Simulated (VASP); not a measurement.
MnO: single point with PBE

The system is MnO.

```
Mn O
1.0
     0.00000    2.22391    2.22391
     2.22391    0.00000    2.22391
     2.22391    2.22391    0.00000
Mn O
1 1
Cartesian
  0.0000 0.0000 0.0000
  2.2239 2.2239 2.2239
```

```yaml
Program: VASP 6.6.1
Task: single point
Functional: PBE
Potentials_or_basis: VASP PAW PBE potentials, release 64 (Mn_pv, O)
Cutoff: 600 eV
k_mesh: 16 × 16 × 16
Occupations: gaussian, width 0.02 eV
Spin: collinear spin, ferromagnetic start
Starting_moments: "[4.0, 0.0] μB"
```

```
Pressure                                              : -0.5 GPa
Net moment                                            : 4.76 μB per cell
Site moments                                          : Mn +4.33; O +0.20 μB
Valence electrons inside the program's atomic spheres : Mn 11.35; O 4.97
```

Levels at points of the mesh, in eV from the Fermi level:
Spin up:
```
           k point  band 9  band 10  band 11  band 12  band 13  band 14  band 15  band 16
(0.00, 0.00, 0.00)   -3.22    -3.22    -2.69    -2.69    -0.53    13.97    16.32    16.32
(0.50, 0.00, 0.00)   -2.33    -1.89     0.19     0.19     3.48     7.72    11.87    11.87
(0.50, 0.50, 0.00)   -2.27    -2.06    -2.06    -1.93     5.01     7.81    10.40    13.64
```
Spin down:
```csv
k point,band 5,band 6,band 7,band 8,band 9,band 10
"(0.00, 0.00, 0.00)",-3.36,-3.36,-3.36,0.74,0.74,0.74
"(0.50, 0.00, 0.00)",-7.36,-4.85,-4.85,1.92,1.96,1.96
"(0.50, 0.50, 0.00)",-6.42,-4.34,-4.34,-0.83,1.95,2.14
```

It took 3.8 min on 1 thread of Intel(R) Xeon(R) Processor (Emerald Rapids) (shared host), peak memory 0.26 GiB.

Caveat: a cell with one magnetic atom can't hold antiferromagnetic order, which such compounds often take; semilocal functionals often make such compounds metallic where correlation or magnetic order opens a gap, which also shifts bond lengths. With open d or f shells a metallic result of PBE can be an artefact of self-interaction; +U or a hybrid may open a gap.
